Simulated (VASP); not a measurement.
The system is ZrTiSe4.

```
CELL_PARAMETERS angstrom
6.10000 0.00000 0.00000
0.00000 3.66900 0.00000
0.00000 0.00000 6.20000
ATOMIC_POSITIONS crystal
Zr 0.00000 0.50000 0.50000
Ti 0.00000 0.00000 0.00000
Se 0.25000 0.00000 0.33000
Se 0.75000 0.00000 0.67000
Se 0.25000 0.50000 0.83000
Se 0.75000 0.50000 0.17000
```

| Quantity | Value |
| --- | --- |
| Program | VASP 6.6.1 |
| Task | relaxation of cell and atoms |
| Functional | PBEsol |
| Potentials or basis | VASP PAW PBE potentials, release 64 (Zr_sv, Ti_sv, Se) |
| Cutoff | 600 eV |
| k mesh | 4 × 6 × 4 |
| Occupations | gaussian, width 0.1 eV |
| Spin | no spin polarisation |

At the start: pressure 2.2 GPa; volume 23.13 Å³/atom.

Question: Where does the relaxation end?

Answer: Over 7 steps the energy falls by 36.8 meV/atom and the volume is 23.09 Å³/atom (-0.2 %); space group P2/m (No. 10, to 0.1 Å) before and after.

Step by step:
```tsv
step	energy change (eV)	largest force (eV/Å)	pressure (GPa)	volume (Å³)
1	0.0000	1.2118	2.16	138.76
2	-0.1143	0.5429	-3.30	145.06
3	-0.1362	0.4929	-1.88	143.17
4	-0.2086	0.2810	-0.32	139.58
5	-0.2140	0.2192	0.31	138.32
6	-0.2199	0.0760	-0.19	138.61
7	-0.2205	0.0409	-0.09	138.54
```

Final structure:
```cif
data_structure
_symmetry_space_group_name_H-M 'P 1'
_symmetry_Int_Tables_number 1
_cell_length_a 6.2009
_cell_length_b 3.6029
_cell_length_c 6.2013
_cell_angle_alpha 90.000
_cell_angle_beta 89.466
_cell_angle_gamma 90.000
_cell_volume 138.54
loop_
_atom_site_label
_atom_site_type_symbol
_atom_site_fract_x
_atom_site_fract_y
_atom_site_fract_z
_atom_site_occupancy
Zr1 Zr 0.00000 0.50000 0.50000 1
Ti1 Ti 0.00000 0.00000 0.00000 1
Se1 Se 0.25921 0.00000 0.31812 1
Se2 Se 0.74079 0.00000 0.68188 1
Se3 Se 0.25063 0.50000 0.84410 1
Se4 Se 0.74937 0.50000 0.15590 1
```

Caveat: the PAW data sets were made with another functional, which shifts forces and pressure a little; this functional lacks dispersion, which binds layers or chains, so the pressure and a relaxed spacing across them are unreliable; the relaxation stopped at a loose force limit of 0.05 eV/Å, so its end isn't a converged minimum.

The PBEsol cell relaxation behind this (6 atoms in its input) took 18 min on one MPI rank of AMD EPYC 7R13 (Zen 3). Launch command: `mpirun -np 1 vasp_std > vasp.out`. The host was shared with other jobs.
